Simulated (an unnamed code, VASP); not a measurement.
# One calculation of SnSe2, two programs

```
CELL_PARAMETERS angstrom
3.87167 0.00000 0.00000
-1.93584 3.35297 0.00000
0.00000 0.00000 6.83168
ATOMIC_POSITIONS crystal
Sn 0.00000 0.00000 0.00000
Se 0.66667 0.33333 0.76665
Se 0.33333 0.66667 0.23335
```

Alike in both runs: task single point; functional PBE; k mesh 12 × 12 × 4; occupations gaussian, width 0.02 eV; no spin polarisation.

|  | VASP | unnamed code |
| --- | --- | --- |
| version | VASP 6.6.1 | unnamed code |
| potentials or method | VASP PAW PBE potentials, release 64 (Sn_d, Se) | scalar-relativistic, plane waves, PAW |
| plane-wave cutoff (eV) | 520 | 420 |
| valence electrons in the cell | 26 | 46 |

|  | VASP | unnamed code | unnamed code less VASP |
| --- | --- | --- | --- |
| gap on the k mesh at the Fermi level (eV) | 0.69 | 0.69 | +0.002 |
| least direct gap on the mesh (eV) | 1.10 | 1.10 | +0.002 |
| pressure (GPa) | 0.1 | 0.1 | -0.05 |
| rms of the force components (eV/Å) | 0.006 | 0.001 | -0.0057 |

Atom by atom the forces differ by 0.006 eV/Å (rms over components). VASP's potentials hold 26 valence electrons a cell and the unnamed code's 46, so a difference there can come from the potentials and not from the codes.

Time and hardware:

- unnamed code: 17 s of wall time on 1 thread of an Intel Xeon Platinum 8488C (Sapphire Rapids), started by `dft run input.yaml --threads 1 --pin off --max-ram 2560MiB --backend cpu --events-out ev --progress --plain --runs-dir out`.

Each run was timed once on a shared host, so it is rough. A time includes anything else that the run computed. The unnamed code was a development build. These times show the scale of the cost.
